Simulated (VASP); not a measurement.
# GaN in VASP: a series of runs

GaN is run at these levels: PBE+D3(BJ); tasks: single point.

Everything below comes from runs of VASP 6.6.1. Logs are shortened: lines on timing, memory, paths and dates and some standing lists are left out, and cuts for length are marked.

## (1) The cell of the first run

The cell holds a slab with vacuum, 2 atoms: a = 3.337 Å, b = 3.337 Å, c = 28.000 Å, α = 90.00°, β = 90.00°, γ = 120.00°.

## (2) Single point, PBE+D3(BJ)

INCAR reads:

```
ALGO = Normal
DIPOL = 0.5 0.5 0.500
EDIFF = 1E-6
ENCUT = 520
GGA = PE
GGA_COMPAT = False
IDIPOL = 3
ISIF = 2
ISMEAR = 0
IVDW = 12
LASPH = True
LCHARG = False
LDIPOL = True
LREAL = False
LWAVE = False
NBANDS = 16
NELM = 120
NELMDL = -8
PREC = Accurate
SIGMA = 0.02
```

KPOINTS reads:

```
k-points
0
Gamma
  12 12 1
```

POSCAR reads:

```
GaN
1.0
    3.3370000000      0.0000000000      0.0000000000
   -1.6685000000      2.8899267724      0.0000000000
    0.0000000000      0.0000000000     28.0000000000
Ga N
1 1
Direct
    0.3333333333      0.6666666667      0.5127500000
    0.6666666667      0.3333333333      0.4872500000
```

Potentials or basis: VASP PAW PBE potentials, release 64 (Ga_d, N).

The run is started by

```sh
> cat potpaw_PBE.64/Ga_d/POTCAR potpaw_PBE.64/N/POTCAR > POTCAR
> mpirun -np 1 vasp_std > vasp.out
```

OUTCAR:

```text
EDIFF = 1E-6
   ENCUT = 520
   GGA = PE
   ISIF = 2
   ISMEAR = 0
   IVDW = 12
   LASPH = True
   LREAL = False
   NELM = 120
   NELMDL = -8
   PREC = Accurate
 IVDW          = 12

 ion  position               nearest neighbor table
   1  0.333  0.667  0.513-   2 2.05   2 2.05   2 2.05
   2  0.667  0.333  0.487-   1 2.05   1 2.05   1 2.05

  LATTYP: Found a hexagonal cell.
 ALAT       =     3.3370000000
 C/A-ratio  =     8.3907701528

  Lattice vectors:

 A1 = (   3.3370000000,   0.0000000000,   0.0000000000)
 A2 = (  -1.6685000000,   2.8899267724,   0.0000000000)
 A3 = (   0.0000000000,   0.0000000000,  28.0000000000)

Analysis of symmetry for initial positions (statically):
=====================================================================
 Subroutine PRICEL returns:
 Original cell was already a primitive cell.

 Routine SETGRP: Setting up the symmetry group for a
 hexagonal supercell.

 Subroutine GETGRP returns: Found  6 space group operations
 (whereof  6 operations were pure point group operations)
 out of a pool of 24 trial point group operations.

The static configuration has the point symmetry C_3v.

Analysis of symmetry for dynamics (positions and initial velocities):
=====================================================================
 Subroutine PRICEL returns:
 Original cell was already a primitive cell.

 Routine SETGRP: Setting up the symmetry group for a
 hexagonal supercell.

 Subroutine GETGRP returns: Found  6 space group operations
 (whereof  6 operations were pure point group operations)
 out of a pool of 24 trial point group operations.

The dynamic configuration has the point symmetry C_3v.

 Subroutine INISYM returns: Found  6 space group operations
 (whereof  6 operations are pure point group operations),
 and found     1 'primitive' translations

----------------------------------------------------------------------------------------

                                     Primitive cell

  volume of cell :     270.0232

  direct lattice vectors                    reciprocal lattice vectors
     3.337000000  0.000000000  0.000000000     0.299670363  0.173014765  0.000000000
    -1.668500000  2.889926772  0.000000000     0.000000000  0.346029529  0.000000000
     0.000000000  0.000000000 28.000000000     0.000000000  0.000000000  0.035714286

  length of vectors
     3.337000000  3.337000000 28.000000000     0.346029529  0.346029529  0.035714286

  position of ions in fractional coordinates (direct lattice)
     0.333333333  0.666666667  0.512750000
     0.666666667  0.333333333  0.487250000

  ion indices of the primitive-cell ions
   primitive index   ion index
                 1           1
                 2           2

----------------------------------------------------------------------------------------

 KPOINTS: k-points

Automatic generation of k-mesh.
 Grid dimensions read from file:
 generate k-points for:   12   12    1

 Generating k-lattice:

  Cartesian coordinates                     Fractional coordinates (reciprocal lattice)
     0.024972530  0.014417897  0.000000000     0.083333333  0.000000000  0.000000000
     0.000000000  0.028835794  0.000000000     0.000000000  0.083333333  0.000000000
     0.000000000  0.000000000  0.035714286     0.000000000  0.000000000  1.000000000

  Length of vectors
     0.028835794  0.028835794  0.035714286

  Shift w.r.t. Gamma in fractional coordinates (k-lattice)
     0.000000000  0.000000000  0.000000000

 Subroutine IBZKPT returns following result:
 ===========================================

 Found     19 irreducible k-points:

 Following reciprocal coordinates:
            Coordinates               Weight
  0.000000  0.000000  0.000000      1.000000
  0.083333 -0.000000  0.000000      6.000000
  0.166667 -0.000000  0.000000      6.000000
  0.250000  0.000000  0.000000      6.000000
  0.333333  0.000000  0.000000      6.000000
  0.416667 -0.000000  0.000000      6.000000
[... 11 lines left out ...]
  0.333333  0.250000  0.000000     12.000000
  0.333333  0.333333  0.000000      2.000000
   k-points           NKPTS =     19   k-points in BZ     NKDIM =     19   number of bands    NBANDS=     16
   number of dos      NEDOS =    301   number of ions     NIONS =      2
   total plane-waves  NPLWV = 164640
   dimension x,y,z NGX =    28 NGY =   28 NGZ =  210
   dimension x,y,z NGXF=    56 NGYF=   56 NGZF=  420
   ions per type =               1   1
   NGX,Y,Z   is equivalent  to a cutoff of  13.95, 13.95, 12.47 a.u.
   NGXF,Y,Z  is equivalent  to a cutoff of  27.90, 27.90, 24.94 a.u.
 SYSTEM =  unknown system
   PREC   = accura    normal or accurate (medium, high low for compatibility)
   ISTART =      0    job   : 0-new  1-cont  2-samecut
   ICHARG =      2    charge: 1-file 2-atom 10-const
   ISPIN  =      1    spin polarized calculation?
   LNONCOLLINEAR =      F non collinear calculations
   LSORBIT =      F    spin-orbit coupling
   LASPH  =      T    aspherical Exc in radial PAW
   ENCUT  =  520.0 eV  38.22 Ry    6.18 a.u.   6.20  6.20 52.06*2*pi/ulx,y,z
   NELM   =    120;   NELMIN=  2; NELMDL= -8     # of ELM steps
   EDIFF  = 0.1E-05   stopping-criterion for ELM
   LREAL  =      F    real-space projection
   EDIFFG = 0.1E-04   stopping-criterion for IOM
   NSW    =      0    number of steps for IOM
   IBRION =     -1    ionic relax: 0-MD 1-quasi-New 2-CG
   NFREE  =      0    steps in history (QN), initial steepest desc. (CG)
   ISIF   =      2    stress and relaxation
   ISYM   =      2    0-nonsym 1-usesym 2-fastsym
   POTIM  = 0.5000    time-step for ionic-motion
   TEBEG  =    0.0;   TEEND  =   0.0 temperature during run
   PSTRESS=    0.0 pullay stress
   NELECT =      18.0000    total number of electrons
   NUPDOWN=      -1.0000    fix difference up-down
   EMIN   =  10.00;   EMAX   =-10.00  energy-range for DOS
   EFERMI =   0.00;   METHOD = LEGACY
   ISMEAR =     0;   SIGMA  =   0.02  broadening in eV -4-tet -1-fermi 0-gaus
   EFERMI_NEDOS =   21; number of points for ismear=-14 and -15
   IALGO  =     38    algorithm
   IMIX   =      4    mixing-type and parameters
     AMIX     =   0.40;   BMIX     =  1.00
     AMIX_MAG =   1.60;   BMIX_MAG =  1.00
  volume/ion in A,a.u.               =     135.01       911.10
  Fermi-wavevector in a.u.,A,eV,Ry     =   0.663792  1.254385  5.994995  0.440620
  Thomas-Fermi vector in A             =   1.737280
   LORBIT       =      0    0 simple, 1 ext, 2 COOP (PROOUT), +10 PAW based schemes
   GGA     = PE    functional components
   LHFCALC =     F    Hartree Fock is set to
   AEXX    =    0.0000 exact exchange contribution
   IVDW    =    12    specifies the selected vdW correction
   LEPSILON=     F    determine dielectric tensor
   LRPA    =     F    only Hartree local field effects (RPA)
 non-spin polarized calculation
 Gauss-broadening in eV      SIGMA  =   0.02
  energy-cutoff  :      520.00
  volume of cell :      270.02
 maximum number of plane-waves:      7341
 NGX is ok and might be reduce to    28
   NGX = 13   NGY = 13   NGZ =105

 number of electron      18.0000002 magnetization

 dipolmoment           0.000000      0.000000     -0.163494 electrons x Angstroem

 Free energy of the ion-electron system (eV)
  ---------------------------------------------------
  ext. energy  EPLUGINS =         0.00000000
  ---------------------------------------------------
  free energy    TOTEN  =       -10.20676960 eV

  energy without entropy =      -10.20676960  energy(sigma->0) =      -10.20676960

 E-fermi :  -4.4660     XC(G=0):  -1.6126

 val. band max:       -4.5662421713   @ k =   0.0000   0.0000   0.0000
 cond. band min:      -3.3735226699   @ k =   0.0000   0.0000   0.0000
 fundamental gap:      1.1927195014
 Fermi energy:        -4.4659866206

 k-point     1 :       0.0000    0.0000    0.0000
  band No.  band energies     occupation
      1     -18.7337      2.00000
      2     -18.1052      2.00000
      3     -18.1052      2.00000
      4     -17.9997      2.00000
      5     -17.9997      2.00000
      6     -17.4514      2.00000
[... 8 lines left out ...]
     15       2.2192      0.00000
     16       2.3364      0.00000

 k-point     2 :       0.0833   -0.0000    0.0000
  band No.  band energies     occupation
      1     -18.7237      2.00000
      2     -18.1169      2.00000
      3     -18.1033      2.00000
      4     -18.0038      2.00000
      5     -17.9940      2.00000
      6     -17.3787      2.00000
[... 8 lines left out ...]
     15       2.3159      0.00000
     16       2.4686      0.00000

 k-point     3 :       0.1667   -0.0000    0.0000
  band No.  band energies     occupation
      1     -18.7051      2.00000
      2     -18.1366      2.00000
      3     -18.0997      2.00000
      4     -18.0137      2.00000
      5     -17.9764      2.00000
      6     -17.1731      2.00000
[... 8 lines left out ...]
     15       2.5627      0.00000
     16       2.8435      0.00000

 k-point     4 :       0.2500    0.0000    0.0000
  band No.  band energies     occupation
      1     -18.6977      2.00000
      2     -18.1452      2.00000
      3     -18.0981      2.00000
      4     -18.0251      2.00000
      5     -17.9489      2.00000
      6     -16.8612      2.00000
[... 8 lines left out ...]
     15       2.7709      0.00000
     16       3.2912      0.00000

 k-point     5 :       0.3333    0.0000    0.0000
  band No.  band energies     occupation
      1     -18.7055      2.00000
      2     -18.1427      2.00000
      3     -18.0986      2.00000
      4     -18.0342      2.00000
      5     -17.9186      2.00000
      6     -16.4953      2.00000
[... 8 lines left out ...]
     15       3.3986      0.00000
     16       3.9759      0.00000

 k-point     6 :       0.4167   -0.0000    0.0000
  band No.  band energies     occupation
      1     -18.7178      2.00000
      2     -18.1383      2.00000
      3     -18.0999      2.00000
      4     -18.0386      2.00000
      5     -17.8953      2.00000
      6     -16.1778      2.00000
[... 8 lines left out ...]
     15       4.0688      0.00000
     16       4.8432      0.00000

 k-point     7 :       0.5000    0.0000    0.0000
  band No.  band energies     occupation
      1     -18.7233      2.00000
      2     -18.1368      2.00000
      3     -18.1005      2.00000
      4     -18.0396      2.00000
      5     -17.8865      2.00000
      6     -16.0473      2.00000
[... 8 lines left out ...]
     15       4.2042      0.00000
     16       4.5026      0.00000

 k-point     8 :       0.0833    0.0833    0.0000
  band No.  band energies     occupation
      1     -18.7095      2.00000
      2     -18.1319      2.00000
      3     -18.1009      2.00000
      4     -18.0102      2.00000
      5     -17.9828      2.00000
      6     -17.2397      2.00000
[... 8 lines left out ...]
     15       2.4948      0.00000
     16       2.7300      0.00000

 k-point     9 :       0.1667    0.0833    0.0000
  band No.  band energies     occupation
      1     -18.6973      2.00000
      2     -18.1440      2.00000
      3     -18.0997      2.00000
      4     -18.0199      2.00000
      5     -17.9613      2.00000
      6     -16.9799      2.00000
[... 8 lines left out ...]
     15       2.6679      0.00000
     16       3.1454      0.00000
[... 77 lines left out ...]
 k-point    14 :       0.2500    0.1667    0.0000
  band No.  band energies     occupation
      1     -18.7012      2.00000
      2     -18.1383      2.00000
      3     -18.1085      2.00000
      4     -18.0320      2.00000
      5     -17.9234      2.00000
      6     -16.3424      2.00000
[... 8 lines left out ...]
     15       3.2305      0.00000
     16       3.9772      0.00000

 k-point    15 :       0.3333    0.1667    0.0000
  band No.  band energies     occupation
      1     -18.7093      2.00000
      2     -18.1306      2.00000
      3     -18.1131      2.00000
      4     -18.0349      2.00000
      5     -17.9107      2.00000
      6     -16.0520      2.00000
[... 8 lines left out ...]
     15       3.8606      0.00000
     16       4.4454      0.00000

 k-point    16 :       0.4167    0.1667    0.0000
  band No.  band energies     occupation
      1     -18.7130      2.00000
      2     -18.1274      2.00000
      3     -18.1150      2.00000
      4     -18.0356      2.00000
      5     -17.9062      2.00000
      6     -15.9347      2.00000
[... 8 lines left out ...]
     15       4.3535      0.00000
     16       4.5796      0.00000

 k-point    17 :       0.2500    0.2500    0.0000
  band No.  band energies     occupation
      1     -18.7045      2.00000
      2     -18.1295      2.00000
      3     -18.1162      2.00000
      4     -18.0333      2.00000
      5     -17.9191      2.00000
      6     -16.0536      2.00000
[... 8 lines left out ...]
     15       3.7937      0.00000
     16       4.4486      0.00000

 k-point    18 :       0.3333    0.2500    0.0000
  band No.  band energies     occupation
      1     -18.7069      2.00000
      2     -18.1249      2.00000
      3     -18.1189      2.00000
      4     -18.0335      2.00000
      5     -17.9187      2.00000
      6     -15.8688      2.00000
[... 8 lines left out ...]
     15       4.4730      0.00000
     16       5.1999      0.00000

 k-point    19 :       0.3333    0.3333    0.0000
  band No.  band energies     occupation
      1     -18.7057      2.00000
      2     -18.1275      2.00000
      3     -18.1159      2.00000
      4     -18.0327      2.00000
      5     -17.9233      2.00000
      6     -15.7988      2.00000
[... 8 lines left out ...]
     15       5.1241      0.00000
     16       5.3434      0.00000

------------------------ aborting loop because EDIFF is reached ----------------------------------------

 vacuum level on the upper side and lower side of the slab       (xc-potential included)        -1.513         1.497

 Edisp (eV)   -0.16088

 E8    (eV) :    -0.0684

  FORCE on cell =-STRESS in cart. coord.  units (eV):
  Direction    XX          YY          ZZ          XY          YZ          ZX
  --------------------------------------------------------------------------------------
  -------------------------------------------------------------------------------------
  Total      -3.66400    -3.66400    -2.42115    -0.00000     0.00000     0.00000
  in kB     -21.74028   -21.74028   -14.36586    -0.00000     0.00000     0.00000
  external pressure =      -19.28 kB  Pullay stress =        0.00 kB

 VOLUME and BASIS-vectors are now :
 -----------------------------------------------------------------------------
  energy-cutoff  :      520.00
  volume of cell :      270.02
      direct lattice vectors                 reciprocal lattice vectors
     3.337000000  0.000000000  0.000000000     0.299670363  0.173014765  0.000000000
    -1.668500000  2.889926772  0.000000000     0.000000000  0.346029529  0.000000000
     0.000000000  0.000000000 28.000000000     0.000000000  0.000000000  0.035714286

 POSITION                                       TOTAL-FORCE (eV/Angst)
 -----------------------------------------------------------------------------------
     -0.00000      1.92662     14.35700        -0.000000      0.000000     -3.383744
      1.66850      0.96331     13.64300         0.000000     -0.000000      3.383744
 -----------------------------------------------------------------------------------
    total drift:                               -0.000001      0.000001     -0.000112

  FREE ENERGIE OF THE ION-ELECTRON SYSTEM (eV)
  ---------------------------------------------------
  free  energy   TOTEN  =       -10.3676529451 eV

  energy  without entropy=      -10.3676529451  energy(sigma->0) =      -10.36765295

 vacuum level on the upper side and lower side of the slab        -0.643         2.425
```

Run time: 3.2 min. Hardware: 1 thread of Intel Xeon 8481C, shared host; peak memory 0.46 GiB.

What came out:

```yaml
Free_energy: -10.3677 eV
Largest_force: 3.384 eV/Å
Band_gap_on_the_k_mesh: 1.19 eV
Dispersion_energy_per_atom: -0.080 eV
```

Forces in eV/Å, atoms in the order of the input:
```
Ga   0.000  0.000 -3.384
N    0.000  0.000  3.384
```

## (3) Single point, PBE+D3(BJ)

This run uses another cell than the first one.

INCAR reads:

```
SYSTEM = GaN
ALGO     = Normal         ! electronic algorithm
DIPOL    = 0.5 0.5 0.500
EDIFF    = 1E-6           ! SCF threshold, eV
ENCUT    = 520            ! plane-wave cutoff, eV
GGA      = PE             ! functional
GGA_COMPAT= .False.      
IDIPOL   = 3            
ISIF     = 2              ! what is computed and relaxed
ISMEAR   = 0              ! smearing method
IVDW     = 12             ! dispersion correction
LASPH    = .True.         ! aspherical terms in the spheres
LCHARG   = .True.         ! write CHGCAR
LDIPOL   = .True.       
LELF     = .True.         ! ELF
LREAL    = .False.        ! projectors in reciprocal space
LVACPOTAV= .True.       
LVHAR    = .True.       
LWAVE    = .False.        ! write WAVECAR
NBANDS   = 16             ! bands
NELM     = 120            ! most SCF steps
NELMDL   = -8           
PREC     = Accurate       ! precision mode
SIGMA    = 0.02           ! smearing width, eV
```

KPOINTS reads:

```
k-points
0
Gamma
  12 12 1
  0 0 0
```

POSCAR reads:

```
GaN
1.0
    3.1520000000      0.0000000000      0.0000000000
   -1.5760000000      2.7297120727      0.0000000000
    0.0000000000      0.0000000000     28.0000000000
Ga N
1 1
Direct
    0.3333333333      0.6666666667      0.5153035714
    0.6666666667      0.3333333333      0.4846964286
```

Potentials or basis: VASP PAW PBE potentials, release 64 (Ga_d, N).

The run is started by

```sh
> cat potpaw_PBE.64/Ga_d/POTCAR potpaw_PBE.64/N/POTCAR > POTCAR
> mpirun -np 1 vasp_std > vasp.out
```

Wall time 1.9 min (1 thread of Intel Xeon 8481C, shared host); peak memory 0.35 GiB.

It converged, with:

| Item | Value |
| --- | --- |
| Free energy | -10.0594 eV |
| Largest force | 4.218 eV/Å |
| Band gap on the k mesh | 0.36 eV |
| Dispersion energy per atom | -0.090 eV |

Forces on the atoms (eV/Å):
```
Ga   0.000  0.000 -4.218
N    0.000  0.000  4.218
```

Levels at points of the mesh, in eV from the valence-band top:
```csv
k point,band 6,band 7,band 8,band 9,band 10,band 11,band 12,band 13
"(0.00, 0.00, 0.00)",-13.57,-4.77,0.00,0.00,0.36,2.81,3.36,4.21
"(0.50, 0.00, 0.00)",-11.85,-5.66,-1.75,-1.24,1.16,3.85,7.15,7.67
```

Caveat: semilocal functionals underestimate gaps, and a narrow one can read as zero.

## (4) Single point, PBE+D3(BJ)

This run uses another cell than the first one.

INCAR reads:

```
  ALGO = Normal
  DIPOL = 0.5 0.5 0.500
  EDIFF = 1E-6
  ENCUT = 520
  GGA = PE
  GGA_COMPAT = F
  IDIPOL = 3
  ISIF = 2
  ISMEAR = 0
  IVDW = 12
  LASPH = T
  LCHARG = F
  LDIPOL = T
  LREAL = F
  LWAVE = F
  NBANDS = 16
  NELM = 120
  NELMDL = -8
  PREC = Accurate
  SIGMA = 0.02
```

KPOINTS reads:

```
k-points
0
Gamma
  12 12 1
```

POSCAR reads:

```
GaN
1.0
    3.0900000000      0.0000000000      0.0000000000
   -1.5450000000      2.6760184977      0.0000000000
    0.0000000000      0.0000000000     28.0000000000
Ga N
1 1
Direct
    0.3333333333      0.6666666667      0.5127500000
    0.6666666667      0.3333333333      0.4872500000
```

The run is started by

```sh
> cat potpaw_PBE.64/Ga_d/POTCAR potpaw_PBE.64/N/POTCAR > POTCAR
> mpirun -np 1 vasp_std > vasp.out
```

Wall time 2.1 min (1 thread of Intel Xeon 8481C, shared host); peak memory 0.35 GiB.

Results (log left out):

- Free energy: -10.5711 eV
- Largest force: 3.126 eV/Å
- Band gap on the k mesh: 0.79 eV
- Dispersion energy per atom: -0.095 eV

Forces on the atoms (eV/Å):
```
Ga   0.000  0.000 -3.126
N    0.000  0.000  3.126
```

Levels at points of the mesh, in eV from the valence-band top:
| k point | band 5 | band 6 | band 7 | band 8 | band 9 | band 10 | band 11 | band 12 | band 13 | band 14 |
| --- | --- | --- | --- | --- | --- | --- | --- | --- | --- | --- |
| (0.00, 0.00, 0.00) | -13.56 | -13.30 | -4.39 | 0.00 | 0.00 | 0.79 | 3.13 | 3.60 | 4.52 | 5.53 |
| (0.50, 0.00, 0.00) | -13.40 | -11.65 | -6.00 | -1.47 | -1.47 | 1.86 | 4.55 | 7.65 | 8.17 | 8.64 |

Caveat: semilocal functionals underestimate gaps, and a narrow one can read as zero.

(Part 1 of 2 ends here.)
